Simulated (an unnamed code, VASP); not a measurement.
# MnO in VASP and in the unnamed code

```
CELL_PARAMETERS angstrom
0.00000 2.22200 2.22200
2.22200 0.00000 2.22200
2.22200 2.22200 0.00000
ATOMIC_POSITIONS crystal
Mn 0.00000 0.00000 0.00000
O 0.50000 0.50000 0.50000
```

Alike in both runs: task single point; functional PBE-based screened hybrid with a share of 0.25 of exact exchange and HFSCREEN = 0.3; k mesh 8 × 8 × 8; occupations gaussian, width 0.05 eV; collinear spin.

|  | VASP | unnamed code |
| --- | --- | --- |
| version | VASP 6.6.1 | unnamed code |
| potentials or method | VASP PAW PBE potentials, release 64 (Mn_pv, O) | scalar-relativistic, plane waves, PAW |
| plane-wave cutoff (eV) | 520 | 420 |
| valence electrons in the cell | 19 | 21 |

```csv
,VASP,unnamed code,unnamed code less VASP
gap on the k mesh at the Fermi level (eV),1.01,1.01,-0.002
least direct gap on the mesh (eV),3.84,3.85,+0.008
pressure (GPa),2.0,1.4,-0.60
net moment per atom (μB),2.50,2.50,-0.001
size of the moment on the site where the two differ most (μB),4.58,4.30,-0.281
```

VASP's potentials were made for PBE, not for PBE-based screened hybrid. Site moments also hang on the region over which each program counts them. With one functional, cell and mesh, what is left measures potentials, basis and numerics. VASP's potentials hold 19 valence electrons a cell and the unnamed code's 21, so a difference there can come from the potentials and not from the codes. The unnamed code's warnings: stability check not made, stress exchange threshold loose, stress scf threshold loose.

Run times:

|  | VASP | unnamed code |
| --- | --- | --- |
| wall time | not given | 24 s |
| run on | 4 cores (one MPI rank each) | 4 threads |
| processor | AMD EPYC 7R13 (Zen 3) | Arm Neoverse V2 |
| launch command | `mpirun -np 4 vasp_std > vasp.out` | `dft run input.yaml --threads 4 --pin off --max-ram 8192MiB --backend cpu --events-out ev --progress --plain --runs-dir out` |

Each time is that of a single run on a shared host, so it is rough. A run may also have computed things that aren't shown. The unnamed code was a development build.
